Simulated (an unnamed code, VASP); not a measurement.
# HfB2 in VASP and in the unnamed code

```
Hf B
1.0
     3.14599    0.00000    0.00000
    -1.57299    2.72450    0.00000
     0.00000    0.00000    3.48509
Hf B
1 2
Direct
  0.00000 0.00000 0.00000
  0.33333 0.66667 0.50000
  0.66667 0.33333 0.50000
```

Alike in both runs: functional PBE; k mesh 18 × 18 × 14; occupations gaussian, width 0.1 eV; no spin polarisation.

The unnamed code relaxed the structure, and its values are those at the end. VASP's run is a single point on that final structure, the one shown.

|  | VASP | unnamed code |
| --- | --- | --- |
| version | VASP 6.6.1 | unnamed code |
| potentials or method | VASP PAW PBE potentials, release 64 (Hf_pv, B) | scalar-relativistic, plane waves, PAW |
| plane-wave cutoff (eV) | 520 | 420 |
| valence electrons in the cell | 16 | 32 |

```tsv
	VASP	unnamed code	unnamed code less VASP
gap on the k mesh at the Fermi level (eV)	none	none	-
pressure (GPa)	-0.4	0.0	+0.38
```

A gap of «none» marks a metal or a gap that the smearing closes. With one functional, cell and mesh, what is left measures potentials, basis and numerics. VASP's potentials hold 16 valence electrons a cell and the unnamed code's 32, so a difference there can come from the potentials and not from the codes.

Neither program's run includes spin-orbit coupling.

Cost of the runs:

|  | VASP | unnamed code |
| --- | --- | --- |
| wall time | not given | 51 s |
| run on | 1 core | 1 thread |
| processor | Intel Xeon Platinum 8488C (Sapphire Rapids) | Arm Neoverse V1 |
| launch command | `mpirun -np 1 vasp_std > vasp.out` | `dft run input.yaml --threads 1 --pin off --max-ram 2560MiB --backend cpu --events-out ev --progress --plain --runs-dir out` |

Each run was timed once on a shared host, so it is rough. The unnamed code's time covers its whole relaxation, of 5 steps. The unnamed code was a development build. These times show the scale of the cost.
